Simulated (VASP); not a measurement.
A run of VASP 6.6.1:

INCAR

```
PREC = Accurate
ENCUT = 520
EDIFF = 1E-6
ISMEAR = 0
SIGMA = 0.01
LREAL = Auto
LASPH = T
NELM = 100
ALGO = Normal
ISIF = 2
LWAVE = F
LCHARG = F
GGA = PE
NBANDS = 166
LUSENCCL = F
```

KPOINTS

```
Automatic mesh
0
Gamma
  2 2 2
  0.5 0.5 0.5
```

Contents of POSCAR:

```
ZnSe
1.0
   -5.7318403866     -5.7318403866      5.7318403866
    5.7318403866     -5.7318403866     -5.7318403866
    5.7318403866      5.7318403866      5.7318403866
Zn Se
16 16
Direct
    0.2500000000      0.5000000000      0.2500000000
    0.0000000000      0.5000000000      0.5000000000
    0.5000000000      0.2500000000      0.2500000000
    0.2500000000      0.2500000000      0.5000000000
    0.0000000000      0.2500000000      0.7500000000
    0.7500000000      0.5000000000      0.7500000000
    0.5000000000      0.5000000000      0.0000000000
    1.0000000000      0.7500000000      0.2500000000
    0.7500000000      0.0000000000      0.2500000000
    0.5000000000      0.0000000000      0.5000000000
    0.2500000000      0.0000000000      0.7500000000
    0.0000000000      0.0000000000      0.0000000000
    0.7500000000      0.2500000000      0.0000000000
    0.7500000000      0.7500000000      0.5000000000
    0.5000000000      0.7500000000      0.7500000000
    0.2500000000      0.7500000000      0.0000000000
    0.2500000000      0.7500000000      0.2500000000
    0.0000000000      0.7500000000      0.5000000000
    0.5000000000      0.5000000000      0.2500000000
    0.2500000000      0.5000000000      0.5000000000
    0.0000000000      0.5000000000      0.7500000000
    0.7500000000      0.7500000000      0.7500000000
    0.5000000000      0.7500000000      0.0000000000
    0.0000000000      0.0000000000      0.2500000000
    0.7500000000      0.2500000000      0.2500000000
    0.5000000000      0.2500000000      0.5000000000
    0.2500000000      0.2500000000      0.7500000000
    0.0000000000      0.2500000000      0.0000000000
    0.7500000000      0.5000000000      0.0000000000
    0.7500000000      0.0000000000      0.5000000000
    0.5000000000      0.0000000000      0.7500000000
    0.2500000000      0.0000000000      0.0000000000
```

Potentials or basis: VASP PAW PBE potentials, release 64 (Zn, Se).

Launch:

```sh
$ cat potpaw_PBE.64/Zn/POTCAR potpaw_PBE.64/Se/POTCAR > POTCAR
$ mpirun -np 1 vasp_std > vasp.out
```

Hardware: 1 × NVIDIA H100 80GB with 1 thread of Intel Xeon 8481C, on a shared host.

Task: How long does it take, and how much memory?

Result: It took 82 s on 1 × NVIDIA H100 80GB with 1 thread of Intel Xeon 8481C, with other jobs on the host, peak memory 1.6 GiB. Counts: scf iterations 16, k points 2.
